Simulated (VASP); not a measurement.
# MgO (Fm-3m) in VASP: a series of runs

MgO is run at these levels: r2SCAN; tasks: single point.

All numbers are computed with VASP 6.6.1; they aren't measurements. Logs are shortened: lines on timing, memory, paths and dates and some standing lists are left out, and cuts for length are marked.

### Step 1. The cell of the first run

Symmetry: Fm-3m, No. 225, cubic system. Conventional cell: a = 4.246 Å, b = 4.246 Å, c = 4.246 Å, α = 90.00°, β = 90.00°, γ = 90.00°. Mg (site symmetry m-3m) has 6 O at 2.12 Å within 2.8 Å. Within 2.8 Å of O (site symmetry m-3m) lie 6 Mg at 2.12 Å.

### Step 2. Single point, r2SCAN (9.57 Å³/atom)

Input file POSCAR:

```
MgO
1.0
    0.0000000000      2.1229829252      2.1229829252
    2.1229829252      0.0000000000      2.1229829252
    2.1229829252      2.1229829252      0.0000000000
Mg O
1 1
Direct
    0.0000000000      0.0000000000      0.0000000000
    0.5000000000      0.5000000000      0.5000000000
```

Input file INCAR.step1:

```
SYSTEM = MgO
PREC = Accurate
ENCUT = 660
ISMEAR = 0
SIGMA = 0.01
LREAL = .FALSE.
LASPH = .TRUE.
NELM = 120
NBANDS = 11
GGA = PE
ALGO = Normal
EDIFF = 1E-5
LWAVE = .TRUE.
LCHARG = .FALSE.
GGA_COMPAT = .FALSE.
```

Input file INCAR.step2:

```
SYSTEM = MgO
PREC = Accurate
ENCUT = 660
EDIFF = 1E-6
ISMEAR = 0
SIGMA = 0.01
LREAL = .FALSE.
LASPH = .TRUE.
NELM = 120
ALGO = Normal
ISIF = 2
LWAVE = .FALSE.
LCHARG = .FALSE.
METAGGA = R2SCAN
LMIXTAU = .TRUE.
NBANDS = 11
ISTART = 1
GGA_COMPAT = .FALSE.
```

Input file KPOINTS:

```
regular mesh
0
G
  8 8 8
  0 0 0
```

Potentials or basis: VASP PAW PBE potentials, release 64 (Mg, O).

Run with:

```
cat potpaw_PBE.64/Mg/POTCAR potpaw_PBE.64/O/POTCAR > POTCAR
cp INCAR.step1 INCAR
mpirun -np 1 vasp_std > vasp.out
cp INCAR.step2 INCAR
mpirun -np 1 vasp_std > vasp.out
```

OUTCAR:

```text
SYSTEM = MgO
   PREC = Accurate
   ENCUT = 660
   EDIFF = 1E-6
   ISMEAR = 0
   LREAL = .FALSE.
   LASPH = .TRUE.
   NELM = 120
   ISIF = 2
   METAGGA = R2SCAN
   ISTART = 1

 ion  position               nearest neighbor table
   1  0.000  0.000  0.000-   2 2.12   2 2.12   2 2.12   2 2.12   2 2.12   2 2.12
   2  0.500  0.500  0.500-   1 2.12   1 2.12   1 2.12   1 2.12   1 2.12   1 2.12

  LATTYP: Found a face centered cubic cell.
 ALAT       =     4.2459658504

  Lattice vectors:

 A1 = (   0.0000000000,   2.1229829252,   2.1229829252)
 A2 = (   2.1229829252,   0.0000000000,   2.1229829252)
 A3 = (   2.1229829252,   2.1229829252,   0.0000000000)

Analysis of symmetry for initial positions (statically):
=====================================================================
 Subroutine PRICEL returns:
 Original cell was already a primitive cell.

 Routine SETGRP: Setting up the symmetry group for a
 face centered cubic supercell.

 Subroutine GETGRP returns: Found 48 space group operations
 (whereof 48 operations were pure point group operations)
 out of a pool of 48 trial point group operations.

The static configuration has the point symmetry O_h .

Analysis of symmetry for dynamics (positions and initial velocities):
=====================================================================
 Subroutine PRICEL returns:
 Original cell was already a primitive cell.

 Routine SETGRP: Setting up the symmetry group for a
 face centered cubic supercell.

 Subroutine GETGRP returns: Found 48 space group operations
 (whereof 48 operations were pure point group operations)
 out of a pool of 48 trial point group operations.

The dynamic configuration has the point symmetry O_h .

 Subroutine INISYM returns: Found 48 space group operations
 (whereof 48 operations are pure point group operations),
 and found     1 'primitive' translations

----------------------------------------------------------------------------------------

                                     Primitive cell

  volume of cell :      19.1368

  direct lattice vectors                    reciprocal lattice vectors
     0.000000000  2.122982925  2.122982925    -0.235517674  0.235517674  0.235517674
     2.122982925  0.000000000  2.122982925     0.235517674 -0.235517674  0.235517674
     2.122982925  2.122982925  0.000000000     0.235517674  0.235517674 -0.235517674

  length of vectors
     3.002351246  3.002351246  3.002351246     0.407928577  0.407928577  0.407928577

  position of ions in fractional coordinates (direct lattice)
     0.000000000  0.000000000  0.000000000
     0.500000000  0.500000000  0.500000000

  ion indices of the primitive-cell ions
   primitive index   ion index
                 1           1
                 2           2

----------------------------------------------------------------------------------------

 KPOINTS: regular mesh

Automatic generation of k-mesh.
 Grid dimensions read from file:
 generate k-points for:    8    8    8

 Generating k-lattice:

  Cartesian coordinates                     Fractional coordinates (reciprocal lattice)
    -0.029439709  0.029439709  0.029439709     0.125000000  0.000000000  0.000000000
     0.029439709 -0.029439709  0.029439709     0.000000000  0.125000000  0.000000000
     0.029439709  0.029439709 -0.029439709     0.000000000  0.000000000  0.125000000

  Length of vectors
     0.050991072  0.050991072  0.050991072

  Shift w.r.t. Gamma in fractional coordinates (k-lattice)
     0.000000000  0.000000000  0.000000000

 Subroutine IBZKPT returns following result:
 ===========================================

 Found     29 irreducible k-points:

 Following reciprocal coordinates:
            Coordinates               Weight
  0.000000  0.000000  0.000000      1.000000
  0.125000  0.000000  0.000000      8.000000
  0.250000  0.000000  0.000000      8.000000
  0.375000  0.000000  0.000000      8.000000
  0.500000  0.000000  0.000000      4.000000
  0.125000  0.125000  0.000000      6.000000
[... 16 lines left out ...]
  0.500000  0.250000  0.125000     48.000000
 -0.375000  0.250000  0.125000     24.000000
 [... further k-points ...]
   k-points           NKPTS =     29   k-points in BZ     NKDIM =     29   number of bands    NBANDS=     11
   number of dos      NEDOS =    301   number of ions     NIONS =      2
   total plane-waves  NPLWV =  21952
   dimension x,y,z NGX =    28 NGY =   28 NGZ =   28
   dimension x,y,z NGXF=    56 NGYF=   56 NGZF=   56
   ions per type =               1   1
   NGX,Y,Z   is equivalent  to a cutoff of  15.50, 15.50, 15.50 a.u.
   NGXF,Y,Z  is equivalent  to a cutoff of  31.01, 31.01, 31.01 a.u.
 SYSTEM =  MgO
   PREC   = accura    normal or accurate (medium, high low for compatibility)
   ISTART =      1    job   : 0-new  1-cont  2-samecut
   ICHARG =      0    charge: 1-file 2-atom 10-const
   ISPIN  =      1    spin polarized calculation?
   LNONCOLLINEAR =      F non collinear calculations
   LSORBIT =      F    spin-orbit coupling
   LASPH  =      T    aspherical Exc in radial PAW
   ENCUT  =  660.0 eV  48.51 Ry    6.96 a.u.   6.29  6.29  6.29*2*pi/ulx,y,z
   NELM   =    120;   NELMIN=  2; NELMDL=  0     # of ELM steps
   EDIFF  = 0.1E-05   stopping-criterion for ELM
   LREAL  =      F    real-space projection
   EDIFFG = 0.1E-04   stopping-criterion for IOM
   NSW    =      0    number of steps for IOM
   IBRION =     -1    ionic relax: 0-MD 1-quasi-New 2-CG
   NFREE  =      0    steps in history (QN), initial steepest desc. (CG)
   ISIF   =      2    stress and relaxation
   ISYM   =      2    0-nonsym 1-usesym 2-fastsym
   POTIM  = 0.5000    time-step for ionic-motion
   TEBEG  =    0.0;   TEEND  =   0.0 temperature during run
   PSTRESS=    0.0 pullay stress
   NELECT =       8.0000    total number of electrons
   NUPDOWN=      -1.0000    fix difference up-down
   EMIN   =  10.00;   EMAX   =-10.00  energy-range for DOS
   EFERMI =   0.00;   METHOD = LEGACY
   ISMEAR =     0;   SIGMA  =   0.01  broadening in eV -4-tet -1-fermi 0-gaus
   EFERMI_NEDOS =   21; number of points for ismear=-14 and -15
   IALGO  =     38    algorithm
   IMIX   =      4    mixing-type and parameters
     AMIX     =   0.40;   BMIX     =  1.00
     AMIX_MAG =   1.60;   BMIX_MAG =  1.00
  volume/ion in A,a.u.               =       9.57        64.57
  Fermi-wavevector in a.u.,A,eV,Ry     =   1.224095  2.313203 20.387074  1.498408
  Thomas-Fermi vector in A             =   2.359182
   LORBIT       =      0    0 simple, 1 ext, 2 COOP (PROOUT), +10 PAW based schemes
   METAGGA = R2SCAN    functional components
   LHFCALC =     F    Hartree Fock is set to
   AEXX    =    0.0000 exact exchange contribution
   IVDW    =     0    specifies the selected vdW correction
   LEPSILON=     F    determine dielectric tensor
   LRPA    =     F    only Hartree local field effects (RPA)
 non-spin polarized calculation
 Gauss-broadening in eV      SIGMA  =   0.01
  energy-cutoff  :      660.00
  volume of cell :       19.14
 maximum number of plane-waves:       754
 NGX is ok and might be reduce to    28

 number of electron       8.0000000 magnetization

 Free energy of the ion-electron system (eV)
  ---------------------------------------------------
  ext. energy  EPLUGINS =         0.00000000
  ---------------------------------------------------
  free energy    TOTEN  =       -16.15564417 eV

  energy without entropy =      -16.15564417  energy(sigma->0) =      -16.15564417

 E-fermi :   2.7290     XC(G=0): -11.4692

 val. band max:        2.5990305227   @ k =   0.0000   0.0000   0.0000
 cond. band min:       7.9673723701   @ k =   0.0000   0.0000   0.0000
 fundamental gap:      5.3683418474
 Fermi energy:         2.7289655490

 k-point     1 :       0.0000    0.0000    0.0000
  band No.  band energies     occupation
      1     -15.4784      2.00000
      2       2.5990      2.00000
      3       2.5990      2.00000
      4       2.5990      2.00000
      5       7.9674      0.00000
      6      19.2955      0.00000
      7      19.2955      0.00000
      8      19.2955      0.00000
      9      23.3736      0.00000
     10      25.1147      0.00000
     11      25.1147      0.00000

 k-point     2 :       0.1250    0.0000    0.0000
  band No.  band energies     occupation
      1     -15.3251      2.00000
      2       1.6840      2.00000
      3       2.4974      2.00000
      4       2.4974      2.00000
      5       8.8685      0.00000
      6      17.6300      0.00000
      7      19.6589      0.00000
      8      19.6589      0.00000
      9      24.1149      0.00000
     10      24.1149      0.00000
     11      25.5275      0.00000

 k-point     3 :       0.2500    0.0000    0.0000
  band No.  band energies     occupation
      1     -14.9293      2.00000
      2       0.0118      2.00000
      3       2.2628      2.00000
      4       2.2628      2.00000
      5      10.3575      0.00000
      6      16.0737      0.00000
      7      20.1464      0.00000
      8      20.1464      0.00000
      9      23.7301      0.00000
     10      23.7301      0.00000
     11      25.6676      0.00000
[... 267 lines left out ...]
 k-point    23 :       0.5000    0.2500    0.1250
  band No.  band energies     occupation
      1     -14.3018      2.00000
      2      -1.0180      2.00000
      3       0.9134      2.00000
      4       1.7436      2.00000
      5      12.8510      0.00000
      6      15.1334      0.00000
      7      17.4099      0.00000
      8      20.6631      0.00000
      9      23.2630      0.00000
     10      26.0734      0.00000
     11      29.7574      0.00000

 k-point    24 :      -0.3750    0.2500    0.1250
  band No.  band energies     occupation
      1     -14.1496      2.00000
      2      -1.3021      2.00000
      3       0.7114      2.00000
      4       1.6254      2.00000
      5      13.0492      0.00000
      6      15.6954      0.00000
      7      16.9794      0.00000
      8      20.4019      0.00000
      9      24.0772      0.00000
     10      25.7608      0.00000
     11      29.9155      0.00000

 [... further k-points ...]

------------------------ aborting loop because EDIFF is reached ----------------------------------------

  FORCE on cell =-STRESS in cart. coord.  units (eV):
  Direction    XX          YY          ZZ          XY          YZ          ZX
  --------------------------------------------------------------------------------------
  -------------------------------------------------------------------------------------
  Total       -0.7219375     -0.7219375     -0.7219375      0.0000000      0.0000000     -0.0000000
  in kB      -60.4422563    -60.4422563    -60.4422563      0.0000000      0.0000000     -0.0000000
  external PRESSURE =     -60.4422563 kB  Pullay stress =       0.0000000 kB

 VOLUME and BASIS-vectors are now :
 -----------------------------------------------------------------------------
  energy-cutoff  :      660.00
  volume of cell :       19.14
      direct lattice vectors                 reciprocal lattice vectors
     0.000000000  2.122982925  2.122982925    -0.235517674  0.235517674  0.235517674
     2.122982925  0.000000000  2.122982925     0.235517674 -0.235517674  0.235517674
     2.122982925  2.122982925  0.000000000     0.235517674  0.235517674 -0.235517674

 POSITION                                       TOTAL-FORCE (eV/Angst)
 -----------------------------------------------------------------------------------
      0.00000      0.00000      0.00000         0.000000      0.000000     -0.000000
      2.12298      2.12298      2.12298        -0.000000     -0.000000      0.000000
 -----------------------------------------------------------------------------------
    total drift:                                0.000000      0.000000      0.000000

  FREE ENERGIE OF THE ION-ELECTRON SYSTEM (eV)
  ---------------------------------------------------
  free  energy   TOTEN  =       -16.1556441693 eV

  energy  without entropy=      -16.1556441693  energy(sigma->0) =      -16.15564417
```

Run time: 30 s. Hardware: 1 thread of Intel Xeon Platinum 8488C (Sapphire Rapids), shared host; peak memory 0.17 GiB.

What came out:

```yaml
Free_energy: -16.1556 eV
Pressure: -6.0 GPa
Band_gap_on_the_k_mesh: 5.37 eV
```

Caveat: the cell stands under tension; the PAW data sets were made with another functional, which shifts forces and pressure a little.

[end of part 1 of 2]
